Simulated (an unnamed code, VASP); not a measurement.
TiC: VASP beside the unnamed code

```
Ti C
1.0
     0.00000    2.16400    2.16400
     2.16400    0.00000    2.16400
     2.16400    2.16400    0.00000
Ti C
1 1
Cartesian
  -0.0707 -0.0707 -0.1000
  2.1640 2.1640 2.1640
```

Alike in both runs: task single point; functional PBEsol; k mesh 18 × 18 × 18; occupations gaussian, width 0.15 eV; no spin polarisation.

|  | VASP | unnamed code |
| --- | --- | --- |
| version | VASP 6.6.1 | unnamed code |
| potentials or method | VASP PAW PBE potentials, release 64 (Ti_sv, C) | scalar-relativistic, plane waves, PAW |
| plane-wave cutoff (eV) | 520 | 420 |
| valence electrons in the cell | 16 | 16 |

|  | VASP | unnamed code | unnamed code less VASP |
| --- | --- | --- | --- |
| gap on the k mesh at the Fermi level (eV) | none | none | - |
| pressure (GPa) | -3.5 | -3.8 | -0.27 |
| traceless stress, the component that is largest in VASP (GPa) | -1.32 | -1.32 | +0.004 |
| rms of the force components (eV/Å) | 0.693 | 0.692 | -0.0015 |

VASP's potentials were made for PBE, not for PBEsol. Atom by atom the forces differ by 0.002 eV/Å (rms over components). A gap of «none» marks a metal or a gap that the smearing closes.

Cost of the runs:

|  | VASP | unnamed code |
| --- | --- | --- |
| wall time | not given | 78 s |
| run on | 1 core | 1 thread |
| processor | Intel Xeon 6975P-C (Granite Rapids) | Intel Xeon at 2.5 GHz (Skylake/Cascade Lake) |
| launch command | `mpirun -np 1 vasp_std > vasp.out` | `dft run input.yaml --threads 1 --pin off --max-ram 2560MiB --backend cpu --events-out ev --progress --plain --runs-dir out` |

Each run was timed once on a host shared with other jobs, which can slow it. A time includes anything else that the run computed. The unnamed code was a development build. These times show the scale of the cost.
